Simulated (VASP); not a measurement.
A run of VASP 6.6.1 is set up as follows.

Contents of INCAR:

```
AGGAC = 1.0
AGGAX = 1.0
ALDAC = 0.0
ALDAX = 1.0
ALGO = Normal
EDIFF = 1E-6
ENCUT = 500
GGA = B5
GGA_COMPAT = False
ISIF = 2
ISMEAR = -1
LASPH = True
LCHARG = False
LREAL = False
LWAVE = False
NBANDS = 22
NELM = 120
PREC = Accurate
SIGMA = 0.1
```

Contents of KPOINTS:

```
Automatic mesh
0
Gamma
  5 5 3
  0 0 0.5
```

Contents of POSCAR:

```
BaB2S2
1.0
   -0.0160170000      4.2178480000     -0.0019100000
    4.1894800000     -0.0160170000     -0.0180250000
    2.1126290000      2.1036600000     -6.0168220000
S Ba B
2 1 2
Direct
    0.7675930000      0.2715530000      0.4902480000
    0.2498710000      0.7530630000      0.5081220000
    0.9857510000      0.9973970000      0.9944700000
    0.3134620000      0.3080580000      0.3706890000
    0.6896890000      0.6879240000      0.6218260000
```

Potentials or basis: VASP PAW PBE potentials, release 64 (S, Ba_sv, B).

Launch:

```console
$ cat potpaw_PBE.64/S/POTCAR potpaw_PBE.64/Ba_sv/POTCAR potpaw_PBE.64/B/POTCAR > POTCAR
$ mpirun -np 1 vasp_std > vasp.out
```

What does it give for the largest force?

0.876 eV/Å.

Estimate the pressure.

-4.8 GPa.

What does it give for the band gap on the k mesh?

Zero (bands 14 and 15 overlap by 0.65 eV).

Stress tensor (GPa, compression positive):
```
-4.05  0.93  0.04
 0.93 -2.85 -0.33
 0.04 -0.33 -7.59
```

Caveat: the cell stands under tension; the PAW data sets were made with another functional, which shifts forces and pressure a little; spin-orbit coupling is left out, which moves the levels of the heavy elements.

Timing: the BLYP single point behind this (5 atoms in its input) took 2.6 min of wall time on one MPI rank of Intel Xeon (Emerald Rapids). The host was shared, so the time is rough.
